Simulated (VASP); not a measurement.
# BN (P6_3/mmc) in VASP: single point with r2SCAN

Aim: the single point of BN with r2SCAN.

Program: VASP 6.6.1. These are calculated values, not measurements. Logs are shortened: lines on timing, memory, paths and dates and some standing lists are left out, and cuts for length are marked.

## 1. The cell of the first run

Symmetry: P6_3/mmc, No. 194, hexagonal system. Conventional cell: a = 2.488 Å, b = 2.488 Å, c = 6.495 Å, α = 90.00°, β = 90.00°, γ = 120.00°. B (site symmetry -6m2) has 3 N at 1.44 Å within 1.9 Å. N (site symmetry -6m2) has 3 B at 1.44 Å within 1.9 Å.

## 2. Single point, r2SCAN

POSCAR

```
BN
1.0
    2.4883437615      0.0000000000      0.0000000000
   -1.2441718807      2.1549689108      0.0000000000
    0.0000000000      0.0000000000      6.4954828762
B N
2 2
Direct
    0.3333333335      0.6666666667      0.2500000000
    0.6666666667      0.3333333332      0.7499999999
    0.3333333335      0.6666666667      0.7499999999
    0.6666666667      0.3333333332      0.2500000000
```

INCAR.step1

```
ALGO = Normal
EDIFF = 1E-5
ENCUT = 660
GGA = PE
GGA_COMPAT = F
ISMEAR = -1
LASPH = T
LCHARG = F
LREAL = F
LWAVE = T
NBANDS = 16
NELM = 120
PREC = Accurate
SIGMA = 0.01
```

INCAR.step2

```
ALGO = Normal
EDIFF = 1E-6
ENCUT = 660
GGA_COMPAT = F
ISIF = 2
ISMEAR = -1
ISTART = 1
LASPH = T
LCHARG = F
LMIXTAU = T
LREAL = F
LWAVE = F
METAGGA = R2SCAN
NBANDS = 16
NELM = 120
PREC = Accurate
SIGMA = 0.01
```

KPOINTS

```
k-points
0
Gamma
  13 13 5
```

Potentials or basis: VASP PAW PBE potentials, release 64 (B, N).

On the command line:

```sh
$ cat potpaw_PBE.64/B/POTCAR potpaw_PBE.64/N/POTCAR > POTCAR
$ cp INCAR.step1 INCAR
$ mpirun -np 1 vasp_std > vasp.out
$ cp INCAR.step2 INCAR
$ mpirun -np 1 vasp_std > vasp.out
```

OUTCAR:

```text
EDIFF = 1E-6
   ENCUT = 660
   ISIF = 2
   ISMEAR = -1
   ISTART = 1
   LASPH = T
   LREAL = F
   METAGGA = R2SCAN
   NELM = 120
   PREC = Accurate

 ion  position               nearest neighbor table
   1  0.333  0.667  0.250-   4 1.44   4 1.44   4 1.44
   2  0.667  0.333  0.750-   3 1.44   3 1.44   3 1.44
   3  0.333  0.667  0.750-   2 1.44   2 1.44   2 1.44
   4  0.667  0.333  0.250-   1 1.44   1 1.44   1 1.44

  LATTYP: Found a hexagonal cell.
 ALAT       =     2.4883437615
 C/A-ratio  =     2.6103639604

  Lattice vectors:

 A1 = (   2.4883437615,   0.0000000000,   0.0000000000)
 A2 = (  -1.2441718807,   2.1549689108,   0.0000000000)
 A3 = (   0.0000000000,   0.0000000000,   6.4954828762)

Analysis of symmetry for initial positions (statically):
=====================================================================
 Subroutine PRICEL returns:
 Original cell was already a primitive cell.

 Routine SETGRP: Setting up the symmetry group for a
 hexagonal supercell.

 Subroutine GETGRP returns: Found 24 space group operations
 (whereof 12 operations were pure point group operations)
 out of a pool of 24 trial point group operations.

The static configuration has the point symmetry D_3d.
 The point group associated with its full space group is D_6h.

Analysis of symmetry for dynamics (positions and initial velocities):
=====================================================================
 Subroutine PRICEL returns:
 Original cell was already a primitive cell.

 Routine SETGRP: Setting up the symmetry group for a
 hexagonal supercell.

 Subroutine GETGRP returns: Found 24 space group operations
 (whereof 12 operations were pure point group operations)
 out of a pool of 24 trial point group operations.

The dynamic configuration has the point symmetry D_3d.
 The point group associated with its full space group is D_6h.

 Subroutine INISYM returns: Found 24 space group operations
 (whereof 12 operations are pure point group operations),
 and found     1 'primitive' translations

----------------------------------------------------------------------------------------

                                     Primitive cell

  volume of cell :      34.8308

  direct lattice vectors                    reciprocal lattice vectors
     2.488343761  0.000000000  0.000000000     0.401873734  0.232021909  0.000000000
    -1.244171881  2.154968911  0.000000000     0.000000000  0.464043818  0.000000000
     0.000000000  0.000000000  6.495482876     0.000000000  0.000000000  0.153953142

  length of vectors
     2.488343761  2.488343761  6.495482876     0.464043818  0.464043818  0.153953142

  position of ions in fractional coordinates (direct lattice)
     0.333333334  0.666666667  0.250000000
     0.666666667  0.333333333  0.750000000
     0.333333334  0.666666667  0.750000000
     0.666666667  0.333333333  0.250000000

  ion indices of the primitive-cell ions
   primitive index   ion index
                 1           1
                 2           2
                 3           3
                 4           4

----------------------------------------------------------------------------------------

 KPOINTS: k-points

Automatic generation of k-mesh.
 Grid dimensions read from file:
 generate k-points for:   13   13    5

 Generating k-lattice:

  Cartesian coordinates                     Fractional coordinates (reciprocal lattice)
     0.030913364  0.017847839  0.000000000     0.076923077  0.000000000  0.000000000
     0.000000000  0.035695678  0.000000000     0.000000000  0.076923077  0.000000000
     0.000000000  0.000000000  0.030790628     0.000000000  0.000000000  0.200000000

  Length of vectors
     0.035695678  0.035695678  0.030790628

  Shift w.r.t. Gamma in fractional coordinates (k-lattice)
     0.000000000  0.000000000  0.000000000

 Subroutine IBZKPT returns following result:
 ===========================================

 Found     63 irreducible k-points:

 Following reciprocal coordinates:
            Coordinates               Weight
  0.000000  0.000000  0.000000      1.000000
  0.076923 -0.000000  0.000000      6.000000
  0.153846 -0.000000  0.000000      6.000000
  0.230769  0.000000  0.000000      6.000000
  0.307692 -0.000000  0.000000      6.000000
  0.384615  0.000000  0.000000      6.000000
[... 16 lines left out ...]
  0.076923 -0.000000  0.200000     12.000000
  0.153846 -0.000000  0.200000     12.000000
 [... further k-points ...]
   k-points           NKPTS =     63   k-points in BZ     NKDIM =     63   number of bands    NBANDS=     16
   number of dos      NEDOS =    301   number of ions     NIONS =      4
   total plane-waves  NPLWV =  31104
   dimension x,y,z NGX =    24 NGY =   24 NGZ =   54
   dimension x,y,z NGXF=    48 NGYF=   48 NGZF=  108
   ions per type =               2   2
   NGX,Y,Z   is equivalent  to a cutoff of  16.03, 16.03, 13.82 a.u.
   NGXF,Y,Z  is equivalent  to a cutoff of  32.07, 32.07, 27.64 a.u.
 SYSTEM =  unknown system
   PREC   = accura    normal or accurate (medium, high low for compatibility)
   ISTART =      1    job   : 0-new  1-cont  2-samecut
   ICHARG =      0    charge: 1-file 2-atom 10-const
   ISPIN  =      1    spin polarized calculation?
   LNONCOLLINEAR =      F non collinear calculations
   LSORBIT =      F    spin-orbit coupling
   LASPH  =      T    aspherical Exc in radial PAW
   ENCUT  =  660.0 eV  48.51 Ry    6.96 a.u.   5.21  5.21 13.61*2*pi/ulx,y,z
   NELM   =    120;   NELMIN=  2; NELMDL=  0     # of ELM steps
   EDIFF  = 0.1E-05   stopping-criterion for ELM
   LREAL  =      F    real-space projection
   EDIFFG = 0.1E-04   stopping-criterion for IOM
   NSW    =      0    number of steps for IOM
   IBRION =     -1    ionic relax: 0-MD 1-quasi-New 2-CG
   NFREE  =      0    steps in history (QN), initial steepest desc. (CG)
   ISIF   =      2    stress and relaxation
   ISYM   =      2    0-nonsym 1-usesym 2-fastsym
   POTIM  = 0.5000    time-step for ionic-motion
   TEBEG  =    0.0;   TEEND  =   0.0 temperature during run
   PSTRESS=    0.0 pullay stress
   NELECT =      16.0000    total number of electrons
   NUPDOWN=      -1.0000    fix difference up-down
   EMIN   =  10.00;   EMAX   =-10.00  energy-range for DOS
   EFERMI =   0.00;   METHOD = LEGACY
   ISMEAR =    -1;   SIGMA  =   0.01  broadening in eV -4-tet -1-fermi 0-gaus
   EFERMI_NEDOS =   21; number of points for ismear=-14 and -15
   IALGO  =     38    algorithm
   IMIX   =      4    mixing-type and parameters
     AMIX     =   0.40;   BMIX     =  1.00
     AMIX_MAG =   1.60;   BMIX_MAG =  1.00
  volume/ion in A,a.u.               =       8.71        58.76
  Fermi-wavevector in a.u.,A,eV,Ry     =   1.263166  2.387038 21.709310  1.595589
  Thomas-Fermi vector in A             =   2.396537
   LORBIT       =      0    0 simple, 1 ext, 2 COOP (PROOUT), +10 PAW based schemes
   METAGGA = R2SCAN    functional components
   LHFCALC =     F    Hartree Fock is set to
   AEXX    =    0.0000 exact exchange contribution
   IVDW    =     0    specifies the selected vdW correction
   LEPSILON=     F    determine dielectric tensor
   LRPA    =     F    only Hartree local field effects (RPA)
 non-spin polarized calculation
  energy-cutoff  :      660.00
  volume of cell :       34.83
 maximum number of plane-waves:      1359
 NGX is ok and might be reduce to    24

 number of electron      15.9999997 magnetization

 Free energy of the ion-electron system (eV)
  ---------------------------------------------------
  ext. energy  EPLUGINS =         0.00000000
  ---------------------------------------------------
  free energy    TOTEN  =       -38.58225072 eV

  energy without entropy =      -38.58225072  energy(sigma->0) =      -38.58225072

 E-fermi :   2.6288     XC(G=0): -10.9305

 val. band max:        2.3263978658   @ k =   0.3077   0.3077   0.0000
 cond. band min:       7.2292932127   @ k =   0.4615   0.0769   0.0000
 fundamental gap:      4.9028953469
 Fermi energy:         2.6288175164

 k-point     1 :       0.0000    0.0000    0.0000
  band No.  band energies     occupation
      1     -16.6572      2.00000
      2     -16.3159      2.00000
      3      -4.2925      2.00000
      4      -1.8774      2.00000
      5       0.9422      2.00000
      6       0.9422      2.00000
[... 8 lines left out ...]
     15      15.7969      0.00000
     16      16.8465      0.00000

 k-point     2 :       0.0769   -0.0000    0.0000
  band No.  band energies     occupation
      1     -16.5346      2.00000
      2     -16.1976      2.00000
      3      -4.1243      2.00000
      4      -1.7267      2.00000
      5       0.4336      2.00000
      6       0.4779      2.00000
[... 8 lines left out ...]
     15      16.2111      0.00000
     16      16.3440      0.00000

 k-point     3 :       0.1538   -0.0000    0.0000
  band No.  band energies     occupation
      1     -16.1723      2.00000
      2     -15.8486      2.00000
      3      -3.6250      2.00000
      4      -1.2831      2.00000
      5      -0.8848      2.00000
      6      -0.8333      2.00000
[... 8 lines left out ...]
     15      16.9107      0.00000
     16      17.2502      0.00000

 k-point     4 :       0.2308    0.0000    0.0000
  band No.  band energies     occupation
      1     -15.5906      2.00000
      2     -15.2903      2.00000
      3      -2.8131      2.00000
      4      -2.6109      2.00000
      5      -2.5382      2.00000
      6      -0.6131      2.00000
[... 8 lines left out ...]
     15      18.9328      0.00000
     16      19.0752      0.00000
[... 324 lines left out ...]
 k-point    22 :       0.0000    0.0000    0.2000
  band No.  band energies     occupation
      1     -16.6266      2.00000
      2     -16.3505      2.00000
      3      -4.1032      2.00000
      4      -2.1704      2.00000
      5       0.9467      2.00000
      6       0.9467      2.00000
[... 8 lines left out ...]
     15      16.0185      0.00000
     16      16.7773      0.00000

 k-point    23 :       0.0769   -0.0000    0.2000
  band No.  band energies     occupation
      1     -16.5043      2.00000
      2     -16.2318      2.00000
      3      -3.9366      2.00000
      4      -2.0182      2.00000
      5       0.4388      2.00000
      6       0.4760      2.00000
[... 8 lines left out ...]
     15      16.2654      0.00000
     16      16.3505      0.00000

 k-point    24 :       0.1538   -0.0000    0.2000
  band No.  band energies     occupation
      1     -16.1432      2.00000
      2     -15.8814      2.00000
      3      -3.4425      2.00000
      4      -1.5777      2.00000
      5      -0.8759      2.00000
      6      -0.8231      2.00000
[... 8 lines left out ...]
     15      16.8545      0.00000
     16      16.8961      0.00000

 [... further k-points ...]

------------------------ aborting loop because EDIFF is reached ----------------------------------------

  FORCE on cell =-STRESS in cart. coord.  units (eV):
  Direction    XX          YY          ZZ          XY          YZ          ZX
  --------------------------------------------------------------------------------------
  -------------------------------------------------------------------------------------
  Total        1.4446592      1.4446592      0.3495601      0.0000000      0.0000000      0.0000000
  in kB       66.4527822     66.4527822     16.0793931      0.0000000      0.0000000      0.0000000
  external PRESSURE =      49.6616525 kB  Pullay stress =       0.0000000 kB

 VOLUME and BASIS-vectors are now :
 -----------------------------------------------------------------------------
  energy-cutoff  :      660.00
  volume of cell :       34.83
      direct lattice vectors                 reciprocal lattice vectors
     2.488343761  0.000000000  0.000000000     0.401873734  0.232021909  0.000000000
    -1.244171881  2.154968911  0.000000000     0.000000000  0.464043818  0.000000000
     0.000000000  0.000000000  6.495482876     0.000000000  0.000000000  0.153953142

 POSITION                                       TOTAL-FORCE (eV/Angst)
 -----------------------------------------------------------------------------------
      0.00000      1.43665      1.62387         0.000000      0.000000      0.000000
      1.24417      0.71832      4.87161        -0.000000     -0.000000      0.000000
      0.00000      1.43665      4.87161         0.000000     -0.000000      0.000000
      1.24417      0.71832      1.62387        -0.000000      0.000000     -0.000000
 -----------------------------------------------------------------------------------
    total drift:                               -0.000000      0.000000      0.000001

  FREE ENERGIE OF THE ION-ELECTRON SYSTEM (eV)
  ---------------------------------------------------
  free  energy   TOTEN  =       -38.5822507204 eV

  energy  without entropy=      -38.5822507204  energy(sigma->0) =      -38.58225072
```

It took 2.9 min on 1 thread of Intel Xeon 8481C, shared host; peak memory 0.2 GiB.

Results:

- Free energy: -38.5823 eV
- Pressure: 5.0 GPa
- Band gap on the k mesh: 4.90 eV (least direct gap 5.29 eV)

Stress tensor (GPa, compression positive):
```
6.65 0.00 0.00
0.00 6.65 0.00
0.00 0.00 1.61
```

Caveat: the stress differs along the axes, from 2 to 7 GPa; the PAW data sets were made with another functional, which shifts forces and pressure a little.
